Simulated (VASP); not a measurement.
# Cl (Fd-3m) in VASP: vibrations by perturbation theory with PBE

Aim: the vibrations by perturbation theory of Cl with PBE.

Program: VASP 6.6.1. These are calculated values, not measurements. Logs are shortened: lines on timing, memory, paths and dates and some standing lists are left out, and cuts for length are marked.

## 1. The cell of the first run

Symmetry: Fd-3m, No. 227, cubic system. Conventional cell: a = 6.464 Å, b = 6.464 Å, c = 6.464 Å, α = 90.00°, β = 90.00°, γ = 90.00°. Cl (site symmetry -43m) has 4 Cl at 2.80 Å within 3.7 Å.

## 2. Vibrations by perturbation theory, PBE

INCAR

```
ALGO     = Normal         # electronic algorithm
EDIFF    = 1E-8           # SCF threshold, eV
ENCUT    = 500            # plane-wave cutoff, eV
GGA      = PE             # functional
GGA_COMPAT= F            
IBRION   = 8              # ionic algorithm
ISIF     = 2              # what is computed and relaxed
ISMEAR   = -1             # smearing method
LASPH    = T              # aspherical terms in the spheres
LCHARG   = F              # write CHGCAR
LREAL    = F              # projectors in reciprocal space
LWAVE    = F              # write WAVECAR
NBANDS   = 14             # bands
NELM     = 120            # most SCF steps
NSW      = 1              # ionic steps
PREC     = Accurate       # precision mode
SIGMA    = 0.1            # smearing width, eV
```

KPOINTS

```
k-points
0
Gamma
  4 4 4
```

POSCAR

```
Cl
1.0
    0.0000000000      3.2319300000      3.2319300000
    3.2319300000      0.0000000000      3.2319300000
    3.2319300000      3.2319300000      0.0000000000
Cl
2
Direct
    0.0000000000      0.0000000000      0.0000000000
    0.2500000000      0.2500000000      0.2500000000
```

Potentials or basis: VASP PAW PBE potentials, release 64 (Cl).

Started as:

```
$ cat potpaw_PBE.64/Cl/POTCAR > POTCAR
$ mpirun -np 1 vasp_std > vasp.out
```

OUTCAR:

```text
EDIFF = 1E-8
   ENCUT = 500
   GGA = PE
   IBRION = 8
   ISIF = 2
   ISMEAR = -1
   LASPH = T
   LREAL = F
   NELM = 120
   NSW = 1
   PREC = Accurate

 ion  position               nearest neighbor table
   1  0.000  0.000  0.000-
   2  0.250  0.250  0.250-

  LATTYP: Found a face centered cubic cell.
 ALAT       =     6.4638600000

  Lattice vectors:

 A1 = (   0.0000000000,   3.2319300000,   3.2319300000)
 A2 = (   3.2319300000,   0.0000000000,   3.2319300000)
 A3 = (   3.2319300000,   3.2319300000,   0.0000000000)

Analysis of symmetry for initial positions (statically):
=====================================================================
 Subroutine PRICEL returns:
 Original cell was already a primitive cell.

 Routine SETGRP: Setting up the symmetry group for a
 face centered cubic supercell.

 Subroutine GETGRP returns: Found 48 space group operations
 (whereof 24 operations were pure point group operations)
 out of a pool of 48 trial point group operations.

The static configuration has the point symmetry T_d .
 The point group associated with its full space group is O_h .

Analysis of symmetry for dynamics (positions and initial velocities):
=====================================================================
 Subroutine PRICEL returns:
 Original cell was already a primitive cell.

 Routine SETGRP: Setting up the symmetry group for a
 face centered cubic supercell.

 Subroutine GETGRP returns: Found 48 space group operations
 (whereof 24 operations were pure point group operations)
 out of a pool of 48 trial point group operations.

The dynamic configuration has the point symmetry T_d .
 The point group associated with its full space group is O_h .

 Subroutine INISYM returns: Found 48 space group operations
 (whereof 24 operations are pure point group operations),
 and found     1 'primitive' translations

----------------------------------------------------------------------------------------

                                     Primitive cell

  volume of cell :      67.5174

  direct lattice vectors                    reciprocal lattice vectors
     0.000000000  3.231930000  3.231930000    -0.154706321  0.154706321  0.154706321
     3.231930000  0.000000000  3.231930000     0.154706321 -0.154706321  0.154706321
     3.231930000  3.231930000  0.000000000     0.154706321  0.154706321 -0.154706321

  length of vectors
     4.570639239  4.570639239  4.570639239     0.267959208  0.267959208  0.267959208

  position of ions in fractional coordinates (direct lattice)
     0.000000000  0.000000000  0.000000000
     0.250000000  0.250000000  0.250000000

  ion indices of the primitive-cell ions
   primitive index   ion index
                 1           1
                 2           2

----------------------------------------------------------------------------------------

 KPOINTS: k-points

Automatic generation of k-mesh.
 Grid dimensions read from file:
 generate k-points for:    4    4    4

 Generating k-lattice:

  Cartesian coordinates                     Fractional coordinates (reciprocal lattice)
    -0.038676580  0.038676580  0.038676580     0.250000000  0.000000000  0.000000000
     0.038676580 -0.038676580  0.038676580     0.000000000  0.250000000  0.000000000
     0.038676580  0.038676580 -0.038676580     0.000000000  0.000000000  0.250000000

  Length of vectors
     0.066989802  0.066989802  0.066989802

  Shift w.r.t. Gamma in fractional coordinates (k-lattice)
     0.000000000  0.000000000  0.000000000
[... 59 lines left out ...]
   GGA     = PE    functional components
   LHFCALC =     F    Hartree Fock is set to
   AEXX    =    0.0000 exact exchange contribution
   IVDW    =     0    specifies the selected vdW correction
   LEPSILON=     F    determine dielectric tensor
   LRPA    =     F    only Hartree local field effects (RPA)
 non-spin polarized calculation
  energy-cutoff  :      500.00
  volume of cell :       67.52
 maximum number of plane-waves:      1724
 NGX is ok and might be reduce to    36

--------------------------------------- Ionic step        1  -------------------------------------------

 number of electron      13.9999998 magnetization

 Free energy of the ion-electron system (eV)
  ---------------------------------------------------
  ext. energy  EPLUGINS =         0.00000000
  ---------------------------------------------------
  free energy    TOTEN  =        -2.06447660 eV

  energy without entropy =       -1.91159935  energy(sigma->0) =       -1.98803798

 E-fermi :  -1.3191     XC(G=0):  -7.0580

 val. band max:       -1.4655006291   @ k =   0.5000   0.0000   0.0000
 cond. band min:      -1.2812531785   @ k =   0.5000   0.2500   0.0000
 fundamental gap:      0.1842474506
 Fermi energy:        -1.3190845199

 k-point     1 :       0.0000    0.0000    0.0000
  band No.  band energies     occupation
      1     -16.3796      2.00000
      2     -13.9960      2.00000
      3      -3.9912      2.00000
      4      -3.9912      2.00000
      5      -3.9912      2.00000
      6      -2.1504      1.99951
      7      -2.1504      1.99951
      8      -2.1504      1.99951
      9       5.1218      0.00000
     10       9.2871      0.00000
     11       9.2871      0.00000
     12      10.8151      0.00000
     13      10.8151      0.00000
     14      10.8151      0.00000
[... 105 lines left out ...]
      1     -15.2963      2.00000
      2     -15.2963      2.00000
      3      -4.9022      2.00000
      4      -4.9022      2.00000
      5      -2.8944      2.00000
      6      -2.8944      2.00000
      7      -1.0861      0.17740
      8      -1.0861      0.17740
      9       6.9643      0.00000
     10       6.9643      0.00000
     11      10.5067      0.00000
     12      10.5067      0.00000
     13      12.1243      0.00000
     14      12.1243      0.00000

------------------------ aborting loop because EDIFF is reached ----------------------------------------

  FORCE on cell =-STRESS in cart. coord.  units (eV):
  Direction    XX          YY          ZZ          XY          YZ          ZX
  --------------------------------------------------------------------------------------
  -------------------------------------------------------------------------------------
  Total        0.0304363      0.0304363      0.0304363     -0.0000000     -0.0000000     -0.0000000
  in kB        0.7222481      0.7222481      0.7222481     -0.0000000     -0.0000000     -0.0000000
  external PRESSURE =       0.7222481 kB  Pullay stress =       0.0000000 kB

 VOLUME and BASIS-vectors are now :
 -----------------------------------------------------------------------------
  energy-cutoff  :      500.00
  volume of cell :       67.52
      direct lattice vectors                 reciprocal lattice vectors
     0.000000000  3.231930000  3.231930000    -0.154706321  0.154706321  0.154706321
     3.231930000  0.000000000  3.231930000     0.154706321 -0.154706321  0.154706321
     3.231930000  3.231930000  0.000000000     0.154706321  0.154706321 -0.154706321

 POSITION                                       TOTAL-FORCE (eV/Angst)
 -----------------------------------------------------------------------------------
      0.00000      0.00000      0.00000        -0.000000     -0.000000     -0.000000
      1.61597      1.61597      1.61597         0.000000      0.000000      0.000000
 -----------------------------------------------------------------------------------
    total drift:                                0.000000      0.000000      0.000000

  FREE ENERGIE OF THE ION-ELECTRON SYSTEM (eV)
  ---------------------------------------------------
  free  energy   TOTEN  =        -2.0644766048 eV

  energy  without entropy=       -1.9115993518  energy(sigma->0) =       -1.98803798

[... ionic steps 2 to 3 ...]

--------------------------------------- Ionic step        4  -------------------------------------------

 Free energy of the ion-electron system (eV)
  ---------------------------------------------------
  ---------------------------------------------------
  free energy    TOTEN  =        -0.19400099 eV

  energy without entropy =       -0.19400099

------------------------ aborting loop because EDIFF is reached ----------------------------------------

 INTERNAL STRAIN TENSOR  FOR ION    1  DIRECTION 1   (eV/Angst):
 -----------------------------------------------------------------------------
    -0.00312  0.00000  0.00000
     0.00000  0.00075 -3.72235
     0.00000 -3.72235  0.00075

 INTERNAL STRAIN TENSOR FOR ION    2 for displacements in x,y,z  (eV/Angst):
          X           Y           Z          XY          YZ          ZX
  --------------------------------------------------------------------------------
  x    -0.00000    -0.00000    -0.00000     0.00000     3.72235     0.00000
  y    -0.00000    -0.00000    -0.00000     0.00000     0.00000     3.72235
  z    -0.00000    -0.00000    -0.00000     3.72235     0.00000     0.00000

 SECOND DERIVATIVES (NOT SYMMETRIZED)
 ------------------------------------
               1X          1Y          1Z          2X          2Y          2Z
  1X     5.117880    0.000000    0.000000   -5.117880    0.000000    0.000000
  1Y     0.000000    5.117880    0.000000    0.000000   -5.117880    0.000000
  1Z     0.000000    0.000000    5.117880    0.000000    0.000000   -5.117880
  2X    -5.117880    0.000000    0.000000    5.117880    0.000000    0.000000
  2Y     0.000000   -5.117880    0.000000    0.000000    5.117880    0.000000
  2Z     0.000000    0.000000   -5.117880    0.000000    0.000000    5.117880

 Eigenvectors and eigenvalues of the dynamical matrix
 ----------------------------------------------------

   1 f  =    0.000000 THz     0.000000 2PiTHz    0.000000 cm-1     0.000000 meV
             X         Y         Z           dx          dy          dz
      0.000000  0.000000  0.000000     0.000000   -0.707107    0.000000
      1.615965  1.615965  1.615965     0.000000   -0.707107    0.000000
[... 21 lines left out ...]
   6 f/i=    8.400097 THz    52.779365 2PiTHz  280.197071 cm-1    34.739994 meV
             X         Y         Z           dx          dy          dz
      0.000000  0.000000  0.000000    -0.707107    0.000000    0.000000
      1.615965  1.615965  1.615965     0.707107    0.000000    0.000000

--------------------------------------------------------------------------------------------------------

 ELASTIC MODULI CONTR FROM IONIC RELAXATION (kBar)
 Direction    XX          YY          ZZ          XY          YZ          ZX
 --------------------------------------------------------------------------------
 XX           0.0000      0.0000      0.0000      0.0000      0.0000      0.0000
 YY           0.0000      0.0000      0.0000      0.0000      0.0000      0.0000
 ZZ           0.0000      0.0000      0.0000      0.0000      0.0000      0.0000
 XY           0.0000      0.0000      0.0000      0.0000      0.0000      0.0000
 YZ           0.0000      0.0000      0.0000      0.0000      0.0000      0.0000
 ZX           0.0000      0.0000      0.0000      0.0000      0.0000      0.0000
 --------------------------------------------------------------------------------
```

Run time: 42 s. Hardware: 1 thread of Intel Xeon 8481C, shared host; peak memory 0.23 GiB.

What came out:

```yaml
Highest_phonon_frequency_at_Γ: 0 cm⁻¹
Most_unstable_mode: 280i cm⁻¹
```

Phonon frequencies in cm⁻¹ (negative: imaginary):
```tsv
q point	frequencies
(0.000, 0.000, 0.000)	-280 -280 -280 0 0 0
```

Caveat: the k points lie up to 0.42 Å⁻¹ apart; some modes are imaginary.
